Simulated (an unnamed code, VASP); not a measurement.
# Two plane-wave programs on Cu

```xyz
1
Lattice="-1.4274 1.4274 1.3746 1.4274 -1.4274 1.3746 1.4274 1.4274 -1.3746" Properties=species:S:1:pos:R:3 pbc="T T T"
Cu    0.0000    0.0000    0.0000
```

Alike in both runs: task single point; functional LDA; k mesh 22 × 22 × 22; occupations gaussian, width 0.15 eV; no spin polarisation.

```csv
,VASP,unnamed code
version,VASP 6.6.1,unnamed code
potentials or method,"VASP PAW LDA potentials, release 64 (Cu), cutoff 520 eV","scalar-relativistic, plane waves, PAW"
valence electrons in the cell,11,19
```

|  | VASP | unnamed code | unnamed code less VASP |
| --- | --- | --- | --- |
| gap on the k mesh at the Fermi level (eV) | none | none | - |
| pressure (GPa) | -3.1 | -4.4 | -1.28 |
| traceless stress, the component that is largest in VASP (GPa) | -0.35 | -0.33 | +0.026 |

LDA's correlation is that of Perdew and Zunger in VASP and of Perdew and Wang (1992) in the unnamed code. A gap of «none» marks a metal or a gap that the smearing closes. VASP's potentials hold 11 valence electrons a cell and the unnamed code's 19, so a difference there can come from the potentials and not from the codes.

Cost of the runs:

- unnamed code: 3.4 s of wall time on 1 thread of an AMD EPYC 9R45 (Zen 5), started by `dft run input.yaml --threads 1 --pin off --max-ram 2048MiB --backend cpu --events-out ev --progress --plain --runs-dir out`.

Each time is that of a single run on a host shared with other jobs, which can slow it. A run may also have computed things that aren't shown. The unnamed code was a development build. These times show the scale of the cost.
